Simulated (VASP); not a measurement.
The system is Re.

```
Re
1.0
     2.76534    0.00000    0.00000
    -1.38267    2.39485    0.00000
     0.00000    0.00000    4.47358
Re
2
Direct
  0.33333 0.66667 0.25000
  0.66667 0.33333 0.75000
```

Base run:

```yaml
Program: VASP 6.6.1
Functional: PBE
Dispersion: D3(BJ)
Potentials_or_basis: VASP PAW PBE potentials, release 64 (Re)
Cutoff: 600 eV
k_mesh: 9 × 9 × 6
Occupations: gaussian, width 0.1 eV
Spin: no spin polarisation
```

Its results: band gap on the k mesh zero (bands 7 and 8 overlap by 2.89 eV); pressure -4.1 GPa.

Q: The run is repeated on the same cell with these changes: functional from PBE to revPBE; k mesh from 9 × 9 × 6 to 6 × 6 × 4. What comes out?

A: Band gap on the k mesh zero (bands 7 and 8 overlap by 2.74 eV); pressure -7.0 GPa.

Several settings changed at once.

Caveats: some runs use coarse meshes; spin-orbit coupling is left out, which moves the levels of the heavy elements; the cell stands under tension (at least some runs); the dispersion term is far too large for a dense solid, which distorts pressure and volume (at least some runs); the PAW data sets were made with another functional, which shifts forces and pressure a little (at least some runs).

Wall-clock times with 2 atoms in the input: revPBE+D3(BJ) single point, 13 s; PBE+D3(BJ) single point, 22 s. They ran on one MPI rank of Intel Xeon Platinum 8259CL (Skylake/Cascade Lake). Launch command: `mpirun -np 1 vasp_std > vasp.out`. Each time covers all that its run computed. The hosts were shared, so the times are rough.
